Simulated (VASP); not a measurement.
The system is TiO2.

```
Ti O
1.0
     6.15358   -1.88347    0.00000
     6.15358    1.88347    0.00000
    -1.92833    0.00000    6.32897
Ti O
4 8
Direct
  0.90007 0.90007 0.28960
  0.19529 0.19529 0.28376
  0.09993 0.09993 0.71040
  0.80471 0.80471 0.71624
  0.36193 0.36193 0.29340
  0.26349 0.26349 0.65250
  0.86719 0.86719 0.99529
  0.73651 0.73651 0.34750
  0.94165 0.94165 0.63002
  0.13281 0.13281 0.00471
  0.63807 0.63807 0.70660
  0.05835 0.05835 0.36998
```

Program: VASP 6.6.1. Alike in all runs: task single point; no spin polarisation; cell as given; smearing fermi-dirac 0.05 eV.

Q: Order these runs on this cell by their pressure, lowest first.
A. level r2SCAN; potentials or basis VASP PAW PBE potentials, release 64 (Ti_sv, O); k mesh 8 × 8 × 4; cutoff (eV) 520
B. level PBEsol+U; potentials or basis VASP PAW PBE potentials, release 64 (Ti_sv, O); U Ti d U = 6.0 eV; k mesh 8 × 8 × 4; cutoff (eV) 600
C. level LDA; potentials or basis VASP PAW LDA potentials, release 64 (Ti_sv, O); k mesh 8 × 8 × 4; cutoff (eV) 600
D. level revPBE; potentials or basis VASP PAW PBE potentials, release 64 (Ti_sv, O); k mesh 6 × 6 × 3; cutoff (eV) 520

A: C (-10.9 GPa), A (-4.6 GPa), D (2.4 GPa), B (4.1 GPa).

Caveats: the PAW data sets were made with another functional, which shifts forces and pressure a little (at least some runs); the cell stands under tension (at least some runs); the cell stands under pressure (at least some runs).

Wall times with 12 atoms in the input: revPBE single point, 8.2 min on one MPI rank; PBEsol+U single point, 11 min on 4 MPI ranks; LDA single point, 36 min on one MPI rank; r2SCAN single point, 39 min on 4 MPI ranks. They ran on various AMD EPYC and Intel Xeon processors. Launch command of the longest: `mpirun -np 4 vasp_std > vasp.out`. Each time covers all that its run computed. The hosts were shared with other jobs.
